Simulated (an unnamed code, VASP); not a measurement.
# B4PIr2: VASP beside the unnamed code

INCAR

```
ALGO = Normal
EDIFF = 1E-6
EDIFFG = -0.01
ENCUT = 600
GGA = PE
IBRION = 2
ISIF = 3
ISMEAR = 0
LASPH = True
LCHARG = False
LREAL = False
LWAVE = False
NELM = 100
NSW = 100
PREC = Accurate
SIGMA = 0.1
```

Contents of KPOINTS:

```
k-points
0
Gamma
  10 10 8
```

File POSCAR:

```
B4PIr2
1.0
    3.8576892584      0.0000000000      0.0000000000
    0.0000000000      3.8576892584      0.0000000000
    0.0000000000      0.0000000000      5.7181078546
B P Ir
4 1 2
Direct
    0.0000000000      0.0000000000      0.8602935980
    0.0000000000      0.0000000000      0.1397064020
    0.5000000000      0.5000000000      0.5000000000
    0.5000000000      0.5000000000      0.0000000000
    0.0000000000      0.0000000000      0.5000000000
    0.0000000000      0.5000000000      0.7231502079
    0.5000000000      0.0000000000      0.2768497921
```

Input for the unnamed code:

```yaml
crystal:
  lattice:
    - [3.8576892584, 0.0, 0.0]
    - [0.0, 3.8576892584, 0.0]
    - [0.0, 0.0, 5.7181078546]
  atoms:
    - { symbol: B, position: [0.0, 0.0, 0.860293598] }
    - { symbol: B, position: [0.0, 0.0, 0.139706402] }
    - { symbol: B, position: [0.5, 0.5, 0.5] }
    - { symbol: B, position: [0.5, 0.5, 0.0] }
    - { symbol: P, position: [0.0, 0.0, 0.5] }
    - { symbol: Ir, position: [0.0, 0.5, 0.7231502079] }
    - { symbol: Ir, position: [0.5, 0.0, 0.2768497921] }
basis:
  ecutwfc: 420
kpoints:
  mp_grid: { grid: [10, 10, 8] }
hamiltonian:
  xc: pbe
scf:
  occupations: { method: gaussian, width: 0.1 }
output:
  forces: true
  stress: true
  eigenvalues: true
  write_density: true
  write_potential: true
  elf: true
  volumetric_format: npy
relax:
  adjacent_minimum: "off"
  f_tol: 0.01
  max_steps: 80
  cell: { stress_tol: 0.05 }
```

Alike in both runs: task relaxation of cell and atoms; functional PBE; k mesh 10 × 10 × 8; occupations gaussian, width 0.1 eV; no spin polarisation.

|  | VASP | unnamed code |
| --- | --- | --- |
| version | VASP 6.6.1 | unnamed code |
| potentials or method | VASP PAW PBE potentials, release 64 (B, P, Ir) | scalar-relativistic, plane waves, PAW |
| plane-wave cutoff (eV) | 600 | 420 |
| valence electrons in the cell | 35 | 51 |

VASP gave:

- gap on the k mesh at the Fermi level, each at its own relaxed structure (eV): none
- relaxed volume (Å³/atom): 12.17
- relaxed length of the cell vector where the two differ most in proportion (Å): 3.868

Q: Which values does the unnamed code return?

A: gap on the k mesh at the Fermi level, each at its own relaxed structure (eV): none; relaxed volume (Å³/atom): 12.14; relaxed length of the cell vector where the two differ most in proportion (Å): 3.862.

A gap of «none» marks a metal or a gap that the smearing closes. VASP's potentials hold 35 valence electrons a cell and the unnamed code's 51, so a difference there can come from the potentials and not from the codes.

Neither program's run includes spin-orbit coupling.

Run times:

- unnamed code: 88 s of wall time on 1 thread of an Intel Xeon Platinum 8581C (Emerald Rapids), started by `dft run input.yaml --threads 1 --pin off --max-ram 2560MiB --backend cpu --events-out ev --progress --plain --runs-dir out`.

Each time is that of a single run on a shared host, so it is rough. The unnamed code's time covers its whole relaxation, of 5 steps. The unnamed code was a development build. These times show the scale of the cost.
